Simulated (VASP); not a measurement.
# Si4Sn (I4/mmm) in VASP: a series of runs

The runs below take Si4Sn through single point, with PBE.

Everything below comes from runs of VASP 6.6.1. Logs are shortened: lines on timing, memory, paths and dates and some standing lists are left out, and cuts for length are marked.

**1. The cell of the first run**

The structure is tetragonal, space group I4/mmm (No. 139). Conventional cell: a = 4.613 Å, b = 4.613 Å, c = 8.688 Å, α = 90.00°, β = 90.00°, γ = 90.00°. Si (site symmetry -4m2) has 8 Si at 2.50 to 3.26 Å and 4 Sn at 3.17 Å within 3.3 Å. Si (site symmetry 4mm) has 5 Si at 2.39 to 2.50 Å and 1 Sn at 3.15 Å within 3.2 Å. Sn (site symmetry 4/mmm) has 18 Si at 3.15 to 3.47 Å within 4.1 Å.

The cell was generated, and may not be a known phase.

**2. Single point, PBE**

INCAR

```
ALGO = Normal
EDIFF = 1E-6
ENCUT = 500
GGA = PE
GGA_COMPAT = F
ISIF = 2
ISMEAR = 0
LASPH = T
LCHARG = F
LREAL = F
LWAVE = F
NBANDS = 23
NELM = 120
PREC = Accurate
SIGMA = 0.1
```

KPOINTS

```
k-points
0
Gamma
  6 6 6
```

POSCAR

```
Si4Sn
1.0
   -2.3067394422      2.3067394422      4.3438182175
    2.3067394422     -2.3067394422      4.3438182175
    2.3067394422      2.3067394422     -4.3438182175
Si Sn
4 1
Direct
    0.7500000000      0.2500000000      0.5000000000
    0.2500000000      0.7500000000      0.5000000000
    0.3622941782      0.3622941782      0.0000000000
    0.6377058218      0.6377058218      0.0000000000
    0.0000000000      0.0000000000      0.0000000000
```

Potentials or basis: VASP PAW PBE potentials, release 64 (Si, Sn_d).

On the command line:

```console
$ cat potpaw_PBE.64/Si/POTCAR potpaw_PBE.64/Sn_d/POTCAR > POTCAR
$ mpirun -np 1 vasp_std > vasp.out
```

OUTCAR:

```text
EDIFF = 1E-6
   ENCUT = 500
   GGA = PE
   ISIF = 2
   ISMEAR = 0
   LASPH = T
   LREAL = F
   NELM = 120
   PREC = Accurate

 ion  position               nearest neighbor table
   1  0.750  0.250  0.500-   3 2.50   4 2.50   3 2.50   4 2.50   5 3.17   5 3.17   5 3.17   5 3.17

   2  0.250  0.750  0.500-   3 2.50   4 2.50   3 2.50   4 2.50   5 3.17   5 3.17   5 3.17   5 3.17

   3  0.362  0.362  0.000-   4 2.39   2 2.50   1 2.50   2 2.50   1 2.50   5 3.15
   4  0.638  0.638  0.000-   3 2.39   1 2.50   2 2.50   1 2.50   2 2.50   5 3.15
   5  0.000  0.000  0.000-   3 3.15   4 3.15   1 3.17   2 3.17   1 3.17   2 3.17   1 3.17   2 3.17
                             1 3.17   2 3.17

  LATTYP: Found a body centered tetragonal cell.
 ALAT       =     4.6134788844
 C/A-ratio  =     1.8830987748

  Lattice vectors:

 A1 = (  -2.3067394422,   2.3067394422,   4.3438182175)
 A2 = (   2.3067394422,  -2.3067394422,   4.3438182175)
 A3 = (   2.3067394422,   2.3067394422,  -4.3438182175)

Analysis of symmetry for initial positions (statically):
=====================================================================
 Subroutine PRICEL returns:
 Original cell was already a primitive cell.

 Routine SETGRP: Setting up the symmetry group for a
 body centered tetragonal supercell.

 Subroutine GETGRP returns: Found 16 space group operations
 (whereof 16 operations were pure point group operations)
 out of a pool of 16 trial point group operations.

The static configuration has the point symmetry D_4h.

Analysis of symmetry for dynamics (positions and initial velocities):
=====================================================================
 Subroutine PRICEL returns:
 Original cell was already a primitive cell.

 Routine SETGRP: Setting up the symmetry group for a
 body centered tetragonal supercell.

 Subroutine GETGRP returns: Found 16 space group operations
 (whereof 16 operations were pure point group operations)
 out of a pool of 16 trial point group operations.

The dynamic configuration has the point symmetry D_4h.

 Subroutine INISYM returns: Found 16 space group operations
 (whereof 16 operations are pure point group operations),
 and found     1 'primitive' translations

----------------------------------------------------------------------------------------

                                     Primitive cell

  volume of cell :      92.4546

  direct lattice vectors                    reciprocal lattice vectors
    -2.306739442  2.306739442  4.343818217     0.000000000  0.216756167  0.115106106
     2.306739442 -2.306739442  4.343818217     0.216756167  0.000000000  0.115106106
     2.306739442  2.306739442 -4.343818217     0.216756167  0.216756167  0.000000000

  length of vectors
     5.432389015  5.432389015  5.432389015     0.245423413  0.245423413  0.306539511

  position of ions in fractional coordinates (direct lattice)
     0.750000000  0.250000000  0.500000000
     0.250000000  0.750000000  0.500000000
     0.362294178  0.362294178  0.000000000
     0.637705822  0.637705822  0.000000000
     0.000000000  0.000000000  0.000000000

  ion indices of the primitive-cell ions
   primitive index   ion index
                 1           1
                 2           2
                 3           3
                 4           4
                 5           5

----------------------------------------------------------------------------------------

 KPOINTS: k-points

Automatic generation of k-mesh.
 Grid dimensions read from file:
 generate k-points for:    6    6    6

 Generating k-lattice:

  Cartesian coordinates                     Fractional coordinates (reciprocal lattice)
     0.000000000  0.036126028  0.019184351     0.166666667  0.000000000  0.000000000
     0.036126028  0.000000000  0.019184351     0.000000000  0.166666667  0.000000000
     0.036126028  0.036126028  0.000000000     0.000000000  0.000000000  0.166666667

  Length of vectors
     0.040903902  0.040903902  0.051089919

  Shift w.r.t. Gamma in fractional coordinates (k-lattice)
     0.000000000  0.000000000  0.000000000

 Subroutine IBZKPT returns following result:
 ===========================================

 Found     30 irreducible k-points:

 Following reciprocal coordinates:
            Coordinates               Weight
  0.000000  0.000000  0.000000      1.000000
  0.166667  0.000000 -0.000000      8.000000
  0.333333 -0.000000  0.000000      8.000000
  0.500000  0.000000 -0.000000      4.000000
  0.166667  0.166667  0.000000      8.000000
  0.333333  0.166667 -0.000000     16.000000
[... 16 lines left out ...]
 -0.333333 -0.333333  0.166667      8.000000
 -0.166667 -0.333333  0.166667      8.000000
 [... further k-points ...]
   k-points           NKPTS =     30   k-points in BZ     NKDIM =     30   number of bands    NBANDS=     23
   number of dos      NEDOS =    301   number of ions     NIONS =      5
   total plane-waves  NPLWV =  64000
   dimension x,y,z NGX =    40 NGY =   40 NGZ =   40
   dimension x,y,z NGXF=    80 NGYF=   80 NGZF=   80
   ions per type =               4   1
   NGX,Y,Z   is equivalent  to a cutoff of  12.24, 12.24, 12.24 a.u.
   NGXF,Y,Z  is equivalent  to a cutoff of  24.48, 24.48, 24.48 a.u.
 SYSTEM =  unknown system
   PREC   = accura    normal or accurate (medium, high low for compatibility)
   ISTART =      0    job   : 0-new  1-cont  2-samecut
   ICHARG =      2    charge: 1-file 2-atom 10-const
   ISPIN  =      1    spin polarized calculation?
   LNONCOLLINEAR =      F non collinear calculations
   LSORBIT =      F    spin-orbit coupling
   LASPH  =      T    aspherical Exc in radial PAW
   ENCUT  =  500.0 eV  36.75 Ry    6.06 a.u.   9.90  9.90  9.90*2*pi/ulx,y,z
   NELM   =    120;   NELMIN=  2; NELMDL= -5     # of ELM steps
   EDIFF  = 0.1E-05   stopping-criterion for ELM
   LREAL  =      F    real-space projection
   EDIFFG = 0.1E-04   stopping-criterion for IOM
   NSW    =      0    number of steps for IOM
   IBRION =     -1    ionic relax: 0-MD 1-quasi-New 2-CG
   NFREE  =      0    steps in history (QN), initial steepest desc. (CG)
   ISIF   =      2    stress and relaxation
   ISYM   =      2    0-nonsym 1-usesym 2-fastsym
   POTIM  = 0.5000    time-step for ionic-motion
   TEBEG  =    0.0;   TEEND  =   0.0 temperature during run
   PSTRESS=    0.0 pullay stress
   NELECT =      30.0000    total number of electrons
   NUPDOWN=      -1.0000    fix difference up-down
   EMIN   =  10.00;   EMAX   =-10.00  energy-range for DOS
   EFERMI =   0.00;   METHOD = LEGACY
   ISMEAR =     0;   SIGMA  =   0.10  broadening in eV -4-tet -1-fermi 0-gaus
   EFERMI_NEDOS =   21; number of points for ismear=-14 and -15
   IALGO  =     38    algorithm
   IMIX   =      4    mixing-type and parameters
     AMIX     =   0.40;   BMIX     =  1.00
     AMIX_MAG =   1.60;   BMIX_MAG =  1.00
  volume/ion in A,a.u.               =      18.49       124.78
  Fermi-wavevector in a.u.,A,eV,Ry     =   1.124965  2.125876 17.218802  1.265546
  Thomas-Fermi vector in A             =   2.261640
   LORBIT       =      0    0 simple, 1 ext, 2 COOP (PROOUT), +10 PAW based schemes
   GGA     = PE    functional components
   LHFCALC =     F    Hartree Fock is set to
   AEXX    =    0.0000 exact exchange contribution
   IVDW    =     0    specifies the selected vdW correction
   LEPSILON=     F    determine dielectric tensor
   LRPA    =     F    only Hartree local field effects (RPA)
 non-spin polarized calculation
 Gauss-broadening in eV      SIGMA  =   0.10
  energy-cutoff  :      500.00
  volume of cell :       92.45
 maximum number of plane-waves:      2370
   NGX = 19   NGY = 19   NGZ = 19

 number of electron      30.0000002 magnetization

 Free energy of the ion-electron system (eV)
  ---------------------------------------------------
  ext. energy  EPLUGINS =         0.00000000
  ---------------------------------------------------
  free energy    TOTEN  =       -23.92038847 eV

  energy without entropy =      -23.90625244  energy(sigma->0) =      -23.91332046

 E-fermi :   8.3083     XC(G=0): -10.5173

 val. band max:        8.2812243920   @ k =   0.5000   0.0000  -0.0000
 cond. band min:       8.3298009889   @ k =   0.5000   0.5000   0.1667
 fundamental gap:      0.0485765969
 Fermi energy:         8.3083095760

 k-point     1 :       0.0000    0.0000    0.0000
  band No.  band energies     occupation
      1     -13.3587      2.00000
      2     -13.3566      2.00000
      3     -13.3566      2.00000
      4     -13.3540      2.00000
      5     -13.3469      2.00000
      6      -4.5855      2.00000
[... 15 lines left out ...]
     22      15.8614      0.00000
     23      15.8663      0.00000

 k-point     2 :       0.1667    0.0000   -0.0000
  band No.  band energies     occupation
      1     -13.3584      2.00000
      2     -13.3570      2.00000
      3     -13.3562      2.00000
      4     -13.3527      2.00000
      5     -13.3474      2.00000
      6      -4.3494      2.00000
[... 15 lines left out ...]
     22      14.1273      0.00000
     23      15.3056      0.00000

 k-point     3 :       0.3333   -0.0000    0.0000
  band No.  band energies     occupation
      1     -13.3592      2.00000
      2     -13.3569      2.00000
      3     -13.3556      2.00000
      4     -13.3500      2.00000
      5     -13.3483      2.00000
      6      -3.6465      2.00000
[... 15 lines left out ...]
     22      13.7032      0.00000
     23      14.1365      0.00000
[... 495 lines left out ...]
 k-point    23 :      -0.3333   -0.3333    0.1667
  band No.  band energies     occupation
      1     -13.3580      2.00000
      2     -13.3558      2.00000
      3     -13.3556      2.00000
      4     -13.3520      2.00000
      5     -13.3477      2.00000
      6      -3.5020      2.00000
[... 15 lines left out ...]
     22      12.7760      0.00000
     23      13.4787      0.00000

 k-point    24 :      -0.1667   -0.3333    0.1667
  band No.  band energies     occupation
      1     -13.3584      2.00000
      2     -13.3561      2.00000
      3     -13.3555      2.00000
      4     -13.3530      2.00000
      5     -13.3472      2.00000
      6      -3.9825      2.00000
[... 15 lines left out ...]
     22      12.7879      0.00000
     23      12.8269      0.00000

 [... further k-points ...]

------------------------ aborting loop because EDIFF is reached ----------------------------------------

  FORCE on cell =-STRESS in cart. coord.  units (eV):
  Direction    XX          YY          ZZ          XY          YZ          ZX
  --------------------------------------------------------------------------------------
  -------------------------------------------------------------------------------------
  Total        0.2356558      0.2356558     -0.5806032      0.0000000      0.0000000     -0.0000000
  in kB        4.0837574      4.0837574    -10.0614659      0.0000000      0.0000000     -0.0000000
  external PRESSURE =      -0.6313171 kB  Pullay stress =       0.0000000 kB

 VOLUME and BASIS-vectors are now :
 -----------------------------------------------------------------------------
  energy-cutoff  :      500.00
  volume of cell :       92.45
      direct lattice vectors                 reciprocal lattice vectors
    -2.306739442  2.306739442  4.343818217     0.000000000  0.216756167  0.115106106
     2.306739442 -2.306739442  4.343818217     0.216756167  0.000000000  0.115106106
     2.306739442  2.306739442 -4.343818217     0.216756167  0.216756167  0.000000000

 POSITION                                       TOTAL-FORCE (eV/Angst)
 -----------------------------------------------------------------------------------
     -0.00000      2.30674      2.17191         0.000000      0.000000      0.000000
      2.30674     -0.00000      2.17191         0.000000      0.000000     -0.000000
      0.00000      0.00000      3.14748        -0.000000     -0.000000      0.242625
      0.00000      0.00000      5.54016        -0.000000     -0.000000     -0.242625
      0.00000      0.00000      0.00000         0.000000      0.000000      0.000000
 -----------------------------------------------------------------------------------
    total drift:                               -0.000000     -0.000000      0.000000

  FREE ENERGIE OF THE ION-ELECTRON SYSTEM (eV)
  ---------------------------------------------------
  free  energy   TOTEN  =       -23.9203884740 eV

  energy  without entropy=      -23.9062524428  energy(sigma->0) =      -23.91332046
```

Run time: 70 s. Hardware: 1 thread of Intel Xeon 8481C, shared host; peak memory 0.26 GiB.

Results:

```yaml
Free_energy: -23.9204 eV
Pressure: -0.1 GPa
Largest_force: 0.243 eV/Å
Band_gap_on_the_k_mesh: zero (bands 15 and 16 overlap by 3.05 eV)
```

Forces in eV/Å, atoms in the order of the input:
```
Si   0.000  0.000  0.000
Si   0.000  0.000  0.000
Si   0.000  0.000  0.243
Si   0.000  0.000 -0.243
Sn   0.000  0.000  0.000
```

Stress tensor (GPa, compression positive):
```
 0.41  0.00  0.00
 0.00  0.41  0.00
 0.00  0.00 -1.01
```

Levels at points of the mesh, in eV from the Fermi level:
```
           k point  band 11  band 12  band 13  band 14  band 15  band 16  band 17  band 18  band 19  band 20
(0.00, 0.00, 0.00)    -4.69    -4.69    -3.58    -2.43    -2.43    -0.98    -0.12    -0.12     1.75     3.02
(0.50, 0.00, 0.00)    -3.85    -3.71    -3.62    -1.18    -0.03     0.57     1.82     1.99     2.33     2.41
(0.50, 0.50, 0.00)    -5.04    -2.63    -1.72    -1.17     0.28     2.53     2.56     2.85     4.49     4.56
(0.50, 0.50, 0.50)    -5.66    -0.76    -0.47    -0.47     0.98     1.27     2.47     2.47     2.48     3.04
```

Caveat: spin-orbit coupling is left out, which moves the levels of the heavy elements.

**3. Single point, PBE**

This run uses another cell than the first one, of 21.13 Å³/atom.

INCAR

```
PREC = Accurate ; ENCUT = 500
EDIFF = 1E-6 ; ISMEAR = 0
SIGMA = 0.2 ; LREAL = F
LASPH = T ; NELM = 120
ALGO = Normal ; ISIF = 2
LWAVE = F ; LCHARG = T
GGA = PE ; LELF = T
LVHAR = T ; NBANDS = 23
GGA_COMPAT = F
```

KPOINTS

```
regular mesh
0
Gamma
  5 5 5
```

POSCAR

```
Si4Sn
1.0
   -2.5949492134      2.5949492134      3.9218254455
    2.5949492134     -2.5949492134      3.9218254455
    2.5949492134      2.5949492134     -3.9218254455
Si Sn
4 1
Direct
    0.6461690108      0.6461690108      0.0000000000
    0.5000000000      0.0000000000      0.5000000000
    0.0000000000      0.5000000000      0.5000000000
    0.3538309892      0.3538309892      0.0000000000
    0.0000000000      0.0000000000      0.0000000000
```

Potentials or basis: VASP PAW PBE potentials, release 64 (Si, Sn_d).

On the command line:

```console
$ cat potpaw_PBE.64/Si/POTCAR potpaw_PBE.64/Sn_d/POTCAR > POTCAR
$ mpirun -np 1 vasp_std > vasp.out
```

It took 49 s on 1 thread of Intel Xeon (Emerald Rapids), shared host; peak memory 0.24 GiB.

The run converged. Its results:

* Free energy: -21.5292 eV
* Pressure: 0.2 GPa
* Largest force: 0.012 eV/Å
* Band gap on the k mesh: zero (bands 15 and 16 overlap by 1.55 eV)

Forces in eV/Å, atoms in the order of the input:
```
Si   0.000  0.000 -0.012
Si   0.000  0.000  0.000
Si   0.000  0.000  0.000
Si   0.000  0.000  0.012
Sn   0.000  0.000  0.000
```

Stress tensor (GPa, compression positive):
```
 0.45  0.00  0.00
 0.00  0.45  0.00
 0.00  0.00 -0.26
```

Levels at points of the mesh, in eV from the Fermi level:
```
           k point  band 13  band 14  band 15  band 16  band 17  band 18
(0.00, 0.00, 0.00)    -1.77    -1.77    -1.75    -0.82    -0.54    -0.54
```

Caveat: spin-orbit coupling is left out, which moves the levels of the heavy elements.

The gap in the log of VASP goes by the Fermi energy; the results here count the filled bands.